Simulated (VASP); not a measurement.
# Cd3Hg2Te5 (I-4m2) in VASP: single point with PBE

Aim: the single point of Cd3Hg2Te5 with PBE.

All numbers are computed with VASP 6.6.1; they aren't measurements. Logs are shortened: lines on timing, memory, paths and dates and some standing lists are left out, and cuts for length are marked.

### Step 1. The cell of the first run

It takes space group I-4m2 (No. 119, tetragonal). The conventional cell has a = 4.693 Å, b = 4.693 Å, c = 33.133 Å, α = 90.00°, β = 90.00°, γ = 90.00°. Cd (site symmetry 2mm) has 4 Te at 2.87 Å within 3.8 Å. Cd (site symmetry -4m2) has 4 Te at 2.87 Å within 3.8 Å. Within 3.8 Å of Hg (site symmetry 2mm) lie 4 Te at 2.88 Å. Within 3.8 Å of Te (site symmetry 2mm) lie 2 Cd at 2.87 Å and 2 Hg at 2.88 Å. Within 3.8 Å of Te (site symmetry -4m2) lie 4 Hg at 2.88 Å. Within 3.8 Å of Te (site symmetry 2mm) lie 4 Cd at 2.87 Å.

### Step 2. Single point, PBE

INCAR reads:

```
SYSTEM = Cd3Hg2Te5
  PREC = Accurate
  ENCUT = 550
  EDIFF = 1E-6
  ISMEAR = 0
  SIGMA = 0.1
  LREAL = .False.
  LASPH = .True.
  NELM = 120
  ALGO = Normal
  ISIF = 2
  LWAVE = .False.
  LCHARG = .False.
  GGA = PE
  NBANDS = 56
  GGA_COMPAT = .False.
  KPAR = 8
```

KPOINTS reads:

```
Automatic mesh
0
Gamma
  6 6 6
  0 0 0
```

POSCAR reads:

```
Cd3Hg2Te5
1.0
   -2.3465823000      2.3465823000     16.5662590000
    2.3465823000     -2.3465823000     16.5662590000
    2.3465823000      2.3465823000    -16.5662590000
Cd Hg Te
3 2 5
Direct
    0.5996120000      0.5996120000      0.0000000000
    0.4003880000      0.4003880000      0.0000000000
    0.0000000000      0.0000000000      0.0000000000
    0.1997570000      0.1997570000      0.0000000000
    0.8002430000      0.8002430000      0.0000000000
    0.1493410000      0.6493410000      0.5000000000
    0.7500000000      0.2500000000      0.5000000000
    0.3506590000      0.8506590000      0.5000000000
    0.9502050000      0.4502050000      0.5000000000
    0.5497950000      0.0497950000      0.5000000000
```

Potentials or basis: VASP PAW PBE potentials, release 64 (Cd, Hg, Te).

Run with:

```
$ cat potpaw_PBE.64/Cd/POTCAR potpaw_PBE.64/Hg/POTCAR potpaw_PBE.64/Te/POTCAR > POTCAR
$ mpirun -np 8 vasp_std > vasp.out
```

OUTCAR:

```text
SYSTEM = Cd3Hg2Te5
   PREC = Accurate
   ENCUT = 550
   EDIFF = 1E-6
   ISMEAR = 0
   LREAL = .False.
   LASPH = .True.
   NELM = 120
   ISIF = 2
   GGA = PE

 ion  position               nearest neighbor table
   1  0.600  0.600  0.000-   6 2.87   6 2.87  10 2.87  10 2.87
   2  0.400  0.400  0.000-   8 2.87   8 2.87   9 2.87   9 2.87
   3  0.000  0.000  0.000-   9 2.87  10 2.87  10 2.87   9 2.87
   4  0.200  0.200  0.000-   7 2.88   7 2.88   6 2.88   6 2.88
   5  0.800  0.800  0.000-   7 2.88   7 2.88   8 2.88   8 2.88
   6  0.149  0.649  0.500-   1 2.87   1 2.87   4 2.88   4 2.88
   7  0.750  0.250  0.500-   5 2.88   4 2.88   5 2.88   4 2.88
   8  0.351  0.851  0.500-   2 2.87   2 2.87   5 2.88   5 2.88
   9  0.950  0.450  0.500-   3 2.87   3 2.87   2 2.87   2 2.87
  10  0.550  0.050  0.500-   3 2.87   3 2.87   1 2.87   1 2.87

  LATTYP: Found a body centered tetragonal cell.
 ALAT       =     4.6931646000
 C/A-ratio  =     7.0597391790

  Lattice vectors:

 A1 = (  -2.3465823000,   2.3465823000,  16.5662590000)
 A2 = (   2.3465823000,  -2.3465823000,  16.5662590000)
 A3 = (   2.3465823000,   2.3465823000, -16.5662590000)

Analysis of symmetry for initial positions (statically):
=====================================================================
 Subroutine PRICEL returns:
 Original cell was already a primitive cell.

 Routine SETGRP: Setting up the symmetry group for a
 body centered tetragonal supercell.

 Subroutine GETGRP returns: Found  8 space group operations
 (whereof  8 operations were pure point group operations)
 out of a pool of 16 trial point group operations.

The static configuration has the point symmetry D_2d.

Analysis of symmetry for dynamics (positions and initial velocities):
=====================================================================
 Subroutine PRICEL returns:
 Original cell was already a primitive cell.

 Routine SETGRP: Setting up the symmetry group for a
 body centered tetragonal supercell.

 Subroutine GETGRP returns: Found  8 space group operations
 (whereof  8 operations were pure point group operations)
 out of a pool of 16 trial point group operations.

The dynamic configuration has the point symmetry D_2d.

 Subroutine INISYM returns: Found  8 space group operations
 (whereof  8 operations are pure point group operations),
 and found     1 'primitive' translations

----------------------------------------------------------------------------------------

                                     Primitive cell

  volume of cell :     364.8850

  direct lattice vectors                    reciprocal lattice vectors
    -2.346582300  2.346582300 16.566259000     0.000000000  0.213075842  0.030181829
     2.346582300 -2.346582300 16.566259000     0.213075842  0.000000000  0.030181829
     2.346582300  2.346582300-16.566259000     0.213075842  0.213075842  0.000000000

  length of vectors
    16.895379079 16.895379079 16.895379079     0.215202828  0.215202828  0.301334746

  position of ions in fractional coordinates (direct lattice)
     0.599612000  0.599612000  0.000000000
     0.400388000  0.400388000  0.000000000
     0.000000000  0.000000000  0.000000000
     0.199757000  0.199757000  0.000000000
     0.800243000  0.800243000  0.000000000
     0.149341000  0.649341000  0.500000000
     0.750000000  0.250000000  0.500000000
     0.350659000  0.850659000  0.500000000
     0.950205000  0.450205000  0.500000000
     0.549795000  0.049795000  0.500000000

  ion indices of the primitive-cell ions
   primitive index   ion index
                 1           1
                 2           2
                 3           3
                 4           4
                 5           5
                 6           6
                 7           7
                 8           8
                 9           9
                10          10

----------------------------------------------------------------------------------------

 KPOINTS: Automatic mesh

Automatic generation of k-mesh.
 Grid dimensions read from file:
 generate k-points for:    6    6    6

 Generating k-lattice:

  Cartesian coordinates                     Fractional coordinates (reciprocal lattice)
     0.000000000  0.035512640  0.005030305     0.166666667  0.000000000  0.000000000
     0.035512640  0.000000000  0.005030305     0.000000000  0.166666667  0.000000000
     0.035512640  0.035512640  0.000000000     0.000000000  0.000000000  0.166666667

  Length of vectors
     0.035867138  0.035867138  0.050222458

  Shift w.r.t. Gamma in fractional coordinates (k-lattice)
     0.000000000  0.000000000  0.000000000

 Subroutine IBZKPT returns following result:
 ===========================================

 Found     30 irreducible k-points:

 Following reciprocal coordinates:
            Coordinates               Weight
  0.000000  0.000000  0.000000      1.000000
  0.166667  0.000000  0.000000      8.000000
  0.333333 -0.000000  0.000000      8.000000
  0.500000 -0.000000  0.000000      4.000000
  0.166667  0.166667  0.000000      8.000000
  0.333333  0.166667  0.000000     16.000000
[... 16 lines left out ...]
 -0.333333 -0.333333  0.166667      8.000000
 -0.166667 -0.333333  0.166667      8.000000
 [... further k-points ...]
   k-points           NKPTS =     30   k-points in BZ     NKDIM =     30   number of bands    NBANDS=     56
   number of dos      NEDOS =    301   number of ions     NIONS =     10
   total plane-waves  NPLWV = ******
   dimension x,y,z NGX =   140 NGY =  140 NGZ =  140
   dimension x,y,z NGXF=   280 NGYF=  280 NGZF=  280
   ions per type =               3   2   5
   NGX,Y,Z   is equivalent  to a cutoff of  13.78, 13.78, 13.78 a.u.
   NGXF,Y,Z  is equivalent  to a cutoff of  27.55, 27.55, 27.55 a.u.
 SYSTEM =  Cd3Hg2Te5
   PREC   = accura    normal or accurate (medium, high low for compatibility)
   ISTART =      0    job   : 0-new  1-cont  2-samecut
   ICHARG =      2    charge: 1-file 2-atom 10-const
   ISPIN  =      1    spin polarized calculation?
   LNONCOLLINEAR =      F non collinear calculations
   LSORBIT =      F    spin-orbit coupling
   LASPH  =      T    aspherical Exc in radial PAW
   ENCUT  =  550.0 eV  40.42 Ry    6.36 a.u.  32.31 32.31 32.31*2*pi/ulx,y,z
   NELM   =    120;   NELMIN=  2; NELMDL= -5     # of ELM steps
   EDIFF  = 0.1E-05   stopping-criterion for ELM
   LREAL  =      F    real-space projection
   EDIFFG = 0.1E-04   stopping-criterion for IOM
   NSW    =      0    number of steps for IOM
   IBRION =     -1    ionic relax: 0-MD 1-quasi-New 2-CG
   NFREE  =      0    steps in history (QN), initial steepest desc. (CG)
   ISIF   =      2    stress and relaxation
   ISYM   =      2    0-nonsym 1-usesym 2-fastsym
   POTIM  = 0.5000    time-step for ionic-motion
   TEBEG  =    0.0;   TEEND  =   0.0 temperature during run
   PSTRESS=    0.0 pullay stress
   NELECT =      90.0000    total number of electrons
   NUPDOWN=      -1.0000    fix difference up-down
   EMIN   =  10.00;   EMAX   =-10.00  energy-range for DOS
   EFERMI =   0.00;   METHOD = LEGACY
   ISMEAR =     0;   SIGMA  =   0.10  broadening in eV -4-tet -1-fermi 0-gaus
   EFERMI_NEDOS =   21; number of points for ismear=-14 and -15
   IALGO  =     38    algorithm
   IMIX   =      4    mixing-type and parameters
     AMIX     =   0.40;   BMIX     =  1.00
     AMIX_MAG =   1.60;   BMIX_MAG =  1.00
  volume/ion in A,a.u.               =      36.49       246.24
  Fermi-wavevector in a.u.,A,eV,Ry     =   1.026684  1.940152 14.341643  1.054081
  Thomas-Fermi vector in A             =   2.160590
   LORBIT       =      0    0 simple, 1 ext, 2 COOP (PROOUT), +10 PAW based schemes
   GGA     = PE    functional components
   LHFCALC =     F    Hartree Fock is set to
   AEXX    =    0.0000 exact exchange contribution
   IVDW    =     0    specifies the selected vdW correction
   LEPSILON=     F    determine dielectric tensor
   LRPA    =     F    only Hartree local field effects (RPA)
 non-spin polarized calculation
 Gauss-broadening in eV      SIGMA  =   0.10
  energy-cutoff  :      550.00
  volume of cell :      364.89
 maximum number of plane-waves:     10756
 NGX is ok and might be reduce to   140

 number of electron      90.0000002 magnetization

 Free energy of the ion-electron system (eV)
  ---------------------------------------------------
  ext. energy  EPLUGINS =         0.00000000
  ---------------------------------------------------
  free energy    TOTEN  =       -21.70796788 eV

  energy without entropy =      -21.70672129  energy(sigma->0) =      -21.70734458

 E-fermi :   2.0640     XC(G=0):  -8.3242

 val. band max:        1.9929279246   @ k =   0.0000   0.0000   0.0000
 cond. band min:       2.3330053176   @ k =  -0.1667  -0.1667   0.1667
 fundamental gap:      0.3400773930
 Fermi energy:         2.0640492383

 k-point     1 :       0.0000    0.0000    0.0000
  band No.  band energies     occupation
      1      -9.1388      2.00000
      2      -8.9023      2.00000
      3      -8.9021      2.00000
      4      -8.6281      2.00000
      5      -8.6191      2.00000
      6      -6.2458      2.00000
[... 48 lines left out ...]
     55       6.4961      0.00000
     56       6.4975      0.00000

 k-point     2 :       0.1667    0.0000    0.0000
  band No.  band energies     occupation
      1      -9.0705      2.00000
      2      -8.8784      2.00000
      3      -8.8387      2.00000
      4      -8.6348      2.00000
      5      -8.6060      2.00000
      6      -6.2398      2.00000
[... 48 lines left out ...]
     55       6.3227      0.00000
     56       6.6419      0.00000
[... 1237 lines left out ...]
     55       6.3299      0.00000
     56       7.0406      0.00000

 k-point    24 :      -0.1667   -0.3333    0.1667
  band No.  band energies     occupation
      1      -9.0670      2.00000
      2      -8.9102      2.00000
      3      -8.7952      2.00000
      4      -8.6677      2.00000
      5      -8.5884      2.00000
      6      -6.2398      2.00000
[... 48 lines left out ...]
     55       6.4202      0.00000
     56       6.6996      0.00000

 [... further k-points ...]

------------------------ aborting loop because EDIFF is reached ----------------------------------------

  FORCE on cell =-STRESS in cart. coord.  units (eV):
  Direction    XX          YY          ZZ          XY          YZ          ZX
  --------------------------------------------------------------------------------------
  -------------------------------------------------------------------------------------
  Total        0.1512818      0.1512818      0.0858176      0.0000000      0.0000000      0.0000000
  in kB        0.6642648      0.6642648      0.3768176      0.0000000      0.0000000      0.0000000
  external PRESSURE =       0.5684491 kB  Pullay stress =       0.0000000 kB

 VOLUME and BASIS-vectors are now :
 -----------------------------------------------------------------------------
  energy-cutoff  :      550.00
  volume of cell :      364.89
      direct lattice vectors                 reciprocal lattice vectors
    -2.346582300  2.346582300 16.566259000     0.000000000  0.213075842  0.030181829
     2.346582300 -2.346582300 16.566259000     0.213075842  0.000000000  0.030181829
     2.346582300  2.346582300-16.566259000     0.213075842  0.213075842  0.000000000

 POSITION                                       TOTAL-FORCE (eV/Angst)
 -----------------------------------------------------------------------------------
      0.00000      0.00000     19.86666         0.000000     -0.000000      0.002562
      0.00000      0.00000     13.26586         0.000000      0.000000     -0.002562
      0.00000      0.00000      0.00000         0.000000     -0.000000     -0.000000
      0.00000      0.00000      6.61845        -0.000000     -0.000000      0.002228
      0.00000      0.00000     26.51407         0.000000     -0.000000     -0.002228
      2.34658      0.00000      4.94804        -0.000000      0.000000      0.000448
     -0.00000      2.34658      8.28313         0.000000     -0.000000     -0.000000
      2.34658     -0.00000     11.61822        -0.000000      0.000000     -0.000448
      0.00000      2.34658     14.91643        -0.000000      0.000000      0.000321
      0.00000      2.34658      1.64983        -0.000000      0.000000     -0.000321
 -----------------------------------------------------------------------------------
    total drift:                                0.000000     -0.000000      0.000000

  FREE ENERGIE OF THE ION-ELECTRON SYSTEM (eV)
  ---------------------------------------------------
  free  energy   TOTEN  =       -21.7079678751 eV

  energy  without entropy=      -21.7067212897  energy(sigma->0) =      -21.70734458
```

Run time: 30 min. Hardware: 8 MPI ranks of Intel Xeon Platinum 8259CL at 2.50GHz (Skylake/Cascade Lake), shared host; peak memory 4.2 GiB.

Results:

```yaml
Free_energy: -21.7080 eV
Pressure: 0.1 GPa
Band_gap_on_the_k_mesh: zero (filled and empty bands touch)
```

Forces on the atoms (eV/Å):
```
Cd   0.000  0.000  0.003
Cd   0.000  0.000 -0.003
Cd   0.000  0.000  0.000
Hg   0.000  0.000  0.002
Hg   0.000  0.000 -0.002
Te   0.000  0.000  0.000
Te   0.000  0.000  0.000
Te   0.000  0.000  0.000
Te   0.000  0.000  0.000
Te   0.000  0.000  0.000
```

Levels at points of the mesh, in eV from the Fermi level:
```
           k point  band 41  band 42  band 43  band 44  band 45  band 46  band 47  band 48  band 49  band 50
(0.00, 0.00, 0.00)    -0.84    -0.84    -0.13    -0.09    -0.07    -0.07     1.92     2.02     2.37     2.43
(0.50, 0.00, 0.00)    -0.96    -0.92    -0.83    -0.73    -0.71     1.13     1.43     1.93     2.40     2.54
(0.50, 0.50, 0.00)    -1.99    -1.97    -1.95    -1.86    -1.85     2.15     2.36     2.62     2.81     2.96
(0.50, 0.50, 0.50)    -1.04    -0.44    -0.44    -0.21    -0.21     0.85     1.29     2.10     2.46     2.47
```

Caveat: semilocal functionals underestimate gaps, and a narrow one can read as zero; spin-orbit coupling is left out, which moves the levels of the heavy elements.

The gap in the log of VASP goes by the Fermi energy; the results here count the filled bands.